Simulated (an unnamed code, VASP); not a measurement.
**One calculation of AgI, two programs**

File INCAR:

```
SYSTEM = AgI
ALGO = Normal
EDIFF = 1E-7
EDIFFG = -0.005
ENCUT = 500
GGA_COMPAT = .FALSE.
IBRION = 2
ISIF = 3
ISMEAR = 0
LASPH = .TRUE.
LCHARG = .FALSE.
LREAL = .FALSE.
LWAVE = .FALSE.
NELM = 120
NELMIN = 4
NSW = 100
PREC = Accurate
SIGMA = 0.02
```

The input KPOINTS:

```
k-points
0
G
  8 8 8
  0 0 0
```

Contents of POSCAR:

```
AgI
1.0
   -2.3945800000      2.3945800000      3.1947730000
    2.3945800000     -2.3945800000      3.1947730000
    2.3945800000      2.3945800000     -3.1947730000
Ag I
1 1
Direct
    0.2500000000      0.7500000000      0.5000000000
    0.0000000000      0.0000000000      0.0000000000
```

Input for the unnamed code:

```yaml
crystal:
  lattice:
    - [-2.39458, 2.39458, 3.194773]
    - [2.39458, -2.39458, 3.194773]
    - [2.39458, 2.39458, -3.194773]
  atoms:
    - { symbol: Ag, position: [0.25, 0.75, 0.5] }
    - { symbol: I, position: [0.0, 0.0, 0.0] }
basis:
  ecutwfc: 420
kpoints:
  mp_grid: { grid: [8, 8, 8] }
hamiltonian:
  xc: lda
scf:
  occupations: { method: gaussian, width: 0.02 }
output:
  forces: true
  stress: true
  eigenvalues: true
relax:
  adjacent_minimum: "off"
  f_tol: 0.005
  max_steps: 80
  cell: { stress_tol: 0.05 }
```

Alike in both runs: task relaxation of cell and atoms; functional LDA; k mesh 8 × 8 × 8; occupations gaussian, width 0.02 eV; no spin polarisation.

```csv
,VASP,unnamed code
version,VASP 6.6.1,unnamed code
potentials or method,"VASP PAW LDA potentials, release 64 (Ag, I), cutoff 500 eV","scalar-relativistic, plane waves, PAW"
valence electrons in the cell,18,36
```

```tsv
	VASP	unnamed code	unnamed code less VASP
gap on the k mesh at the Fermi level, each at its own relaxed structure (eV)	1.09	1.06	-0.037
relaxed volume (Å³/atom)	31.97	31.98	+0.006
relaxed cell length with the largest relative difference (Å)	4.489	4.488	-0.0009
```

LDA's correlation is that of Perdew and Zunger in VASP and of Perdew and Wang (1992) in the unnamed code. VASP's potentials hold 18 valence electrons a cell and the unnamed code's 36, so a difference there can come from the potentials and not from the codes.

Spin-orbit coupling is off throughout.
